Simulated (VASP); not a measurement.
# Ca in VASP: single point with PBE

Aim: the single point of Ca with PBE.

All numbers are computed with VASP 6.6.1; they aren't measurements. Logs are shortened: lines on timing, memory, paths and dates and some standing lists are left out, and cuts for length are marked.

## (1) The cell of the first run

The cell holds a slab with vacuum, 5 atoms: a = 3.907 Å, b = 3.907 Å, c = 32.760 Å, α = 90.00°, β = 90.00°, γ = 120.00°.

## (2) Single point, PBE

The input, POSCAR:

```
Ca
1.0
    3.9070577562      0.0000000000      0.0000000000
   -1.9535288781      3.3836112709      0.0000000000
    0.0000000000      0.0000000000     32.7604000000
Ca
5
Direct
    0.8333333330      0.1666666670      0.3052466212
    0.1666666670      0.8333333330      0.4026233103
    0.5000000000      0.5000000000      0.5000000000
    0.8333333330      0.1666666670      0.5973766897
    0.1666666670      0.8333333330      0.6947533788
```

The input, INCAR.step1:

```
  ALGO = Normal
  DIPOL = 0.5 0.5 0.500
  EDIFF = 1E-7
  ENCUT = 520
  GGA = PE
  IDIPOL = 3
  ISIF = 2
  ISMEAR = -1
  LASPH = T
  LCHARG = T
  LDIPOL = T
  LREAL = F
  LWAVE = F
  NBANDS = 33
  NELM = 100
  PREC = Accurate
  SIGMA = 0.1
```

The input, KPOINTS.step1:

```
k-points
0
Gamma
  11 11 1
```

The input, INCAR.step2:

```
  ALGO = Normal
  DIPOL = 0.5 0.5 0.500
  EDIFF = 1E-7
  ENCUT = 520
  GGA = PE
  ICHARG = 11
  IDIPOL = 3
  ISIF = 2
  ISMEAR = -5
  LASPH = T
  LCHARG = F
  LDIPOL = T
  LORBIT = 11
  LREAL = F
  LWAVE = F
  NEDOS = 1001
  NELM = 100
  PREC = Accurate
  SIGMA = 0.1
```

The input, KPOINTS.step2:

```
k-points
0
Gamma
  17 17 1
```

Potentials or basis: VASP PAW PBE potentials, release 64 (Ca_sv).

The run is started by

```
$ cat potpaw_PBE.64/Ca_sv/POTCAR > POTCAR
$ cp INCAR.step1 INCAR
$ cp KPOINTS.step1 KPOINTS
$ mpirun -np 1 vasp_std > vasp.out
$ cp INCAR.step2 INCAR
$ cp KPOINTS.step2 KPOINTS
$ mpirun -np 1 vasp_std > vasp.out
```

OUTCAR:

```text
EDIFF = 1E-7
   ENCUT = 520
   GGA = PE
   ICHARG = 11
   ISIF = 2
   ISMEAR = -5
   LASPH = T
   LORBIT = 11
   LREAL = F
   NELM = 100
   PREC = Accurate

 ion  position               nearest neighbor table
   1  0.833  0.167  0.305-
   2  0.167  0.833  0.403-
   3  0.500  0.500  0.500-
   4  0.833  0.167  0.597-
   5  0.167  0.833  0.695-

  LATTYP: Found a hexagonal cell.
 ALAT       =     3.9070577562
 C/A-ratio  =     8.3849285176

  Lattice vectors:

 A1 = (   3.9070577562,   0.0000000000,   0.0000000000)
 A2 = (  -1.9535288781,   3.3836112709,   0.0000000000)
 A3 = (   0.0000000000,   0.0000000000,  32.7604000000)

Analysis of symmetry for initial positions (statically):
=====================================================================
 Subroutine PRICEL returns:
 Original cell was already a primitive cell.

 Routine SETGRP: Setting up the symmetry group for a
 hexagonal supercell.

 Subroutine GETGRP returns: Found 12 space group operations
 (whereof  4 operations were pure point group operations)
 out of a pool of 24 trial point group operations.

The static configuration has the point symmetry C_2h.
 The point group associated with its full space group is D_3d.

Analysis of symmetry for dynamics (positions and initial velocities):
=====================================================================
 Subroutine PRICEL returns:
 Original cell was already a primitive cell.

 Routine SETGRP: Setting up the symmetry group for a
 hexagonal supercell.

 Subroutine GETGRP returns: Found 12 space group operations
 (whereof  4 operations were pure point group operations)
 out of a pool of 24 trial point group operations.

The dynamic configuration has the point symmetry C_2h.
 The point group associated with its full space group is D_3d.

 Subroutine INISYM returns: Found 12 space group operations
 (whereof  4 operations are pure point group operations),
 and found     1 'primitive' translations

----------------------------------------------------------------------------------------

                                     Primitive cell

  volume of cell :     433.0913

  direct lattice vectors                    reciprocal lattice vectors
     3.907057756  0.000000000  0.000000000     0.255947074  0.147771112  0.000000000
    -1.953528878  3.383611271  0.000000000     0.000000000  0.295542224  0.000000000
     0.000000000  0.000000000 32.760400000     0.000000000  0.000000000  0.030524658

  length of vectors
     3.907057756  3.907057756 32.760400000     0.295542224  0.295542224  0.030524658

  position of ions in fractional coordinates (direct lattice)
     0.833333333  0.166666667  0.305246621
     0.166666667  0.833333333  0.402623310
     0.500000000  0.500000000  0.500000000
     0.833333333  0.166666667  0.597376690
     0.166666667  0.833333333  0.694753379

  ion indices of the primitive-cell ions
   primitive index   ion index
                 1           1
                 2           2
                 3           3
                 4           4
                 5           5

----------------------------------------------------------------------------------------

 KPOINTS: k-points

Automatic generation of k-mesh.
 Grid dimensions read from file:
 generate k-points for:   17   17    1

 Generating k-lattice:

  Cartesian coordinates                     Fractional coordinates (reciprocal lattice)
     0.015055710  0.008692418  0.000000000     0.058823529 -0.000000000  0.000000000
     0.000000000  0.017384837  0.000000000     0.000000000  0.058823529  0.000000000
     0.000000000  0.000000000  0.030524658     0.000000000  0.000000000  1.000000000

  Length of vectors
     0.017384837  0.017384837  0.030524658

  Shift w.r.t. Gamma in fractional coordinates (k-lattice)
     0.000000000  0.000000000  0.000000000

 TETIRR: Found    153 inequivalent tetrahedra from     1734

 Subroutine IBZKPT returns following result:
 ===========================================

 Found     33 irreducible k-points:

 Following reciprocal coordinates:
            Coordinates               Weight
  0.000000  0.000000  0.000000      1.000000
  0.058824  0.000000  0.000000      6.000000
  0.117647  0.000000  0.000000      6.000000
  0.176471 -0.000000  0.000000      6.000000
  0.235294  0.000000  0.000000      6.000000
  0.294118 -0.000000  0.000000      6.000000
[... 16 lines left out ...]
  0.411765  0.117647  0.000000     12.000000
  0.176471  0.176471  0.000000      6.000000
 [... further k-points ...]
   k-points           NKPTS =     33   k-points in BZ     NKDIM =     33   number of bands    NBANDS=     30
   number of dos      NEDOS =   1001   number of ions     NIONS =      5
   total plane-waves  NPLWV = 225000
   dimension x,y,z NGX =    30 NGY =   30 NGZ =  250
   dimension x,y,z NGXF=    60 NGYF=   60 NGZF=  500
   ions per type =               5
   NGX,Y,Z   is equivalent  to a cutoff of  12.77, 12.77, 12.69 a.u.
   NGXF,Y,Z  is equivalent  to a cutoff of  25.53, 25.53, 25.37 a.u.
 SYSTEM =  unknown system
   PREC   = accura    normal or accurate (medium, high low for compatibility)
   ISTART =      0    job   : 0-new  1-cont  2-samecut
   ICHARG =     11    charge: 1-file 2-atom 10-const
   ISPIN  =      1    spin polarized calculation?
   LNONCOLLINEAR =      F non collinear calculations
   LSORBIT =      F    spin-orbit coupling
   LASPH  =      T    aspherical Exc in radial PAW
   ENCUT  =  520.0 eV  38.22 Ry    6.18 a.u.   7.26  7.26 60.91*2*pi/ulx,y,z
   NELM   =    100;   NELMIN=  2; NELMDL=  0     # of ELM steps
   EDIFF  = 0.1E-06   stopping-criterion for ELM
   LREAL  =      F    real-space projection
   EDIFFG = 0.1E-05   stopping-criterion for IOM
   NSW    =      0    number of steps for IOM
   IBRION =     -1    ionic relax: 0-MD 1-quasi-New 2-CG
   NFREE  =      0    steps in history (QN), initial steepest desc. (CG)
   ISIF   =      2    stress and relaxation
   ISYM   =      2    0-nonsym 1-usesym 2-fastsym
   POTIM  = 0.5000    time-step for ionic-motion
   TEBEG  =    0.0;   TEEND  =   0.0 temperature during run
   PSTRESS=    0.0 pullay stress
   NELECT =      50.0000    total number of electrons
   NUPDOWN=      -1.0000    fix difference up-down
   EMIN   =  10.00;   EMAX   =-10.00  energy-range for DOS
   EFERMI =   0.00;   METHOD = LEGACY
   ISMEAR =    -5;   SIGMA  =   0.10  broadening in eV -4-tet -1-fermi 0-gaus
   EFERMI_NEDOS =   21; number of points for ismear=-14 and -15
   IALGO  =     38    algorithm
   IMIX   =      4    mixing-type and parameters
     AMIX     =   0.40;   BMIX     =  1.00
     AMIX_MAG =   1.60;   BMIX_MAG =  1.00
  volume/ion in A,a.u.               =      86.62       584.53
  Fermi-wavevector in a.u.,A,eV,Ry     =   0.797147  1.506389  8.645728  0.635443
  Thomas-Fermi vector in A             =   1.903808
   LORBIT       =     11    0 simple, 1 ext, 2 COOP (PROOUT), +10 PAW based schemes
   GGA     = PE    functional components
   LHFCALC =     F    Hartree Fock is set to
   AEXX    =    0.0000 exact exchange contribution
   IVDW    =     0    specifies the selected vdW correction
   LEPSILON=     F    determine dielectric tensor
   LRPA    =     F    only Hartree local field effects (RPA)
 non-spin polarized calculation
 Fermi weights with tetrahedron method with Bloechl corrections
  energy-cutoff  :      520.00
  volume of cell :      433.09
 maximum number of plane-waves:     11721
 NGX is ok and might be reduce to    30

 number of electron      49.9999991 magnetization

 dipolmoment           0.000000      0.000000      0.000000 electrons x Angstroem

 Free energy of the ion-electron system (eV)
  ---------------------------------------------------
  ext. energy  EPLUGINS =         0.00000000
  ---------------------------------------------------
  free energy    TOTEN  =        -8.87102700 eV

  energy without entropy =       -8.87102700  energy(sigma->0) =       -8.87102700

 E-fermi :  -0.4831     XC(G=0):  -4.2893

 val. band max:       -0.4486258108   @ k =   0.2941   0.2941   0.0000
 cond. band min:      -0.4743854611   @ k =   0.3529   0.2941   0.0000
 fundamental gap:     -0.0257596503
 Fermi energy:        -0.4830870621

 k-point     1 :       0.0000    0.0000    0.0000
  band No.  band energies     occupation
      1     -42.8947      2.00000
      2     -42.8947      2.00000
      3     -42.5127      2.00000
      4     -42.4972      2.00000
      5     -42.4957      2.00000
      6     -23.9344      2.00000
[... 22 lines left out ...]
     29       0.7218      0.00000
     30       1.2330      0.00000

 k-point     2 :       0.0588    0.0000    0.0000
  band No.  band energies     occupation
      1     -42.8944      2.00000
      2     -42.8944      2.00000
      3     -42.5124      2.00000
      4     -42.4969      2.00000
      5     -42.4954      2.00000
      6     -23.9339      2.00000
[... 22 lines left out ...]
     29       0.7293      0.00000
     30       1.2248      0.00000

 k-point     3 :       0.1176    0.0000    0.0000
  band No.  band energies     occupation
      1     -42.8935      2.00000
      2     -42.8935      2.00000
      3     -42.5114      2.00000
      4     -42.4960      2.00000
      5     -42.4947      2.00000
      6     -23.9324      2.00000
[... 22 lines left out ...]
     29       0.7458      0.00000
     30       1.1881      0.00000

 k-point     4 :       0.1765   -0.0000    0.0000
  band No.  band energies     occupation
      1     -42.8922      2.00000
      2     -42.8922      2.00000
      3     -42.5099      2.00000
      4     -42.4947      2.00000
      5     -42.4935      2.00000
      6     -23.9302      2.00000
[... 22 lines left out ...]
     29       0.7450      0.00000
     30       1.1478      0.00000

 k-point     5 :       0.2353    0.0000    0.0000
  band No.  band energies     occupation
      1     -42.8907      2.00000
      2     -42.8907      2.00000
      3     -42.5081      2.00000
      4     -42.4931      2.00000
      5     -42.4921      2.00000
      6     -23.9275      2.00000
[... 22 lines left out ...]
     29       0.6622      0.00000
     30       0.8521      0.00000
[... 526 lines left out ...]
     29       0.2340      0.00000
     30       0.3322      0.00000

 k-point    22 :       0.3529    0.1176    0.0000
  band No.  band energies     occupation
      1     -42.8861      2.00000
      2     -42.8861      2.00000
      3     -42.5028      2.00000
      4     -42.4885      2.00000
      5     -42.4882      2.00000
      6     -23.9198      2.00000
[... 22 lines left out ...]
     29       0.1827      0.00000
     30       0.2218      0.00000

 k-point    23 :       0.4118    0.1176    0.0000
  band No.  band energies     occupation
      1     -42.8856      2.00000
      2     -42.8856      2.00000
      3     -42.5021      2.00000
      4     -42.4879      2.00000
      5     -42.4878      2.00000
      6     -23.9189      2.00000
[... 22 lines left out ...]
     29       0.1098      0.00000
     30       0.2412      0.00000

 k-point    24 :       0.1765    0.1765    0.0000
  band No.  band energies     occupation
      1     -42.8887      2.00000
      2     -42.8887      2.00000
      3     -42.5057      2.00000
      4     -42.4910      2.00000
      5     -42.4904      2.00000
      6     -23.9241      2.00000
[... 22 lines left out ...]
     29       0.4826      0.00000
     30       0.5421      0.00000

 [... further k-points ...]

------------------------ aborting loop because EDIFF is reached ----------------------------------------

 vacuum level on the upper side and lower side of the slab       (xc-potential included)        -0.112        -0.112

  FORCE on cell =-STRESS in cart. coord.  units (eV):
  Direction    XX          YY          ZZ          XY          YZ          ZX
  --------------------------------------------------------------------------------------
  -------------------------------------------------------------------------------------
  Total       -0.3732302     -0.3732302     -0.6517875      0.0000000     -0.0000000      0.0000000
  in kB       -1.3807273     -1.3807273     -2.4112217      0.0000000     -0.0000000      0.0000000
  external PRESSURE =      -1.7242255 kB  Pullay stress =       0.0000000 kB

 VOLUME and BASIS-vectors are now :
 -----------------------------------------------------------------------------
  energy-cutoff  :      520.00
  volume of cell :      433.09
      direct lattice vectors                 reciprocal lattice vectors
     3.907057756  0.000000000  0.000000000     0.255947074  0.147771112  0.000000000
    -1.953528878  3.383611271  0.000000000     0.000000000  0.295542224  0.000000000
     0.000000000  0.000000000 32.760400000     0.000000000  0.000000000  0.030524658

 POSITION                                       TOTAL-FORCE (eV/Angst)
 -----------------------------------------------------------------------------------
      2.93029      0.56394     10.00000         0.000000      0.000000      0.057860
     -0.97676      2.81968     13.19010         0.000000     -0.000000     -0.039578
      0.97676      1.69181     16.38020         0.000000     -0.000000     -0.000000
      2.93029      0.56394     19.57030        -0.000000      0.000000      0.039578
     -0.97676      2.81968     22.76040        -0.000000     -0.000000     -0.057860
 -----------------------------------------------------------------------------------
    total drift:                                0.000000      0.000000      0.000000

  FREE ENERGIE OF THE ION-ELECTRON SYSTEM (eV)
  ---------------------------------------------------
  free  energy   TOTEN  =        -8.8710269984 eV

  energy  without entropy=       -8.8710269984  energy(sigma->0) =       -8.87102700

 vacuum level on the upper side and lower side of the slab         2.410         2.410

 total charge

# of ion       s       p       d       tot
------------------------------------------
    1        2.093   5.825   0.141   8.060
    2        2.086   5.832   0.158   8.076
    3        2.086   5.833   0.159   8.078
    4        2.086   5.832   0.158   8.076
    5        2.093   5.825   0.141   8.060
--------------------------------------------------
tot         10.444  29.147   0.758  40.348
```

Run time: 18 min. Hardware: 1 thread of Intel Xeon 8259CL, shared host; peak memory 0.65 GiB.

Results:

```yaml
Valence_electrons_inside_the_program's_atomic_spheres: Ca 8.06, 8.08 (each value once)
```
